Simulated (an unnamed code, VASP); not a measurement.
One calculation of Si2Ni, two programs

INCAR

```
SYSTEM = Si2Ni
  PREC = Accurate
  ENCUT = 520
  EDIFF = 1E-6
  ISMEAR = 0
  SIGMA = 0.05
  LREAL = .FALSE.
  LASPH = .TRUE.
  NELM = 150
  ALGO = Normal
  ISIF = 2
  LWAVE = .FALSE.
  LCHARG = .TRUE.
  ISPIN = 2
  MAGMOM = 0 0 0.05
  LORBIT = 11
  LMAXMIX = 4
  GGA = PE
  LELF = .TRUE.
  LVHAR = .TRUE.
  NBANDS = 20
```

File KPOINTS:

```
regular mesh
0
G
  12 12 12
  0 0 0
```

File POSCAR:

```
Si2Ni
1.0
    0.0000000000      2.8095096128      2.8095096128
    2.8095096128      0.0000000000      2.8095096128
    2.8095096128      2.8095096128      0.0000000000
Si Ni
2 1
Direct
    0.2500000000      0.2500000000      0.2500000000
    0.7500000000      0.7500000000      0.7500000000
    0.0000000000      0.0000000000      0.0000000000
```

Input for the unnamed code:

```yaml
crystal:
  lattice:
    - [0.0, 2.8095096128, 2.8095096128]
    - [2.8095096128, 0.0, 2.8095096128]
    - [2.8095096128, 2.8095096128, 0.0]
  atoms:
    - { symbol: Si, position: [0.25, 0.25, 0.25] }
    - { symbol: Si, position: [0.75, 0.75, 0.75] }
    - { symbol: Ni, position: [0.0, 0.0, 0.0], spin: 0.05 }
basis:
  ecutwfc: 420
  ecutrho_ratio: 4
kpoints:
  mp_grid: { grid: [12, 12, 12] }
hamiltonian:
  xc: pbe
scf:
  occupations: { method: gaussian, width: 0.05 }
output:
  forces: true
  stress: true
  eigenvalues: true
  populations: true
magnetization:
  spin_polarized: true
```

Alike in both runs: task single point; functional PBE; k mesh 12 × 12 × 12; occupations gaussian, width 0.05 eV; collinear spin.

```csv
,VASP,unnamed code
version,VASP 6.6.1,unnamed code
potentials or method,"VASP PAW PBE potentials, release 64 (Si, Ni)","scalar-relativistic, plane waves, PAW"
plane-wave cutoff (eV),520,420
valence electrons in the cell,18,26
```

|  | VASP | unnamed code | unnamed code less VASP |
| --- | --- | --- | --- |
| gap on the k mesh at the Fermi level (eV) | none | none | - |
| pressure (GPa) | -11.0 | -11.0 | +0.01 |
| net moment per atom (μB) | 0.00 | 0.00 | 0.000 |

A gap of «none» marks a metal or a gap that the smearing closes. VASP's potentials hold 18 valence electrons a cell and the unnamed code's 26, so a difference there can come from the potentials and not from the codes. The unnamed code's warnings: seeded moment not kept.

Cost of the runs:

|  | unnamed code | VASP |
| --- | --- | --- |
| wall time | 2.3 s | not given |
| run on | 4 threads | 1 core |
| processor | Arm Neoverse V2 | Intel Xeon 6975P-C (Granite Rapids) |
| launch command | `dft run input.yaml --threads 4 --pin off --max-ram 7168MiB --backend cpu --events-out ev --progress --plain --runs-dir out` | `mpirun -np 1 vasp_std > vasp.out` |

Each run was timed once on a host shared with other jobs, which can slow it. A time includes anything else that the run computed. The unnamed code was a development build. These times show the scale of the cost.
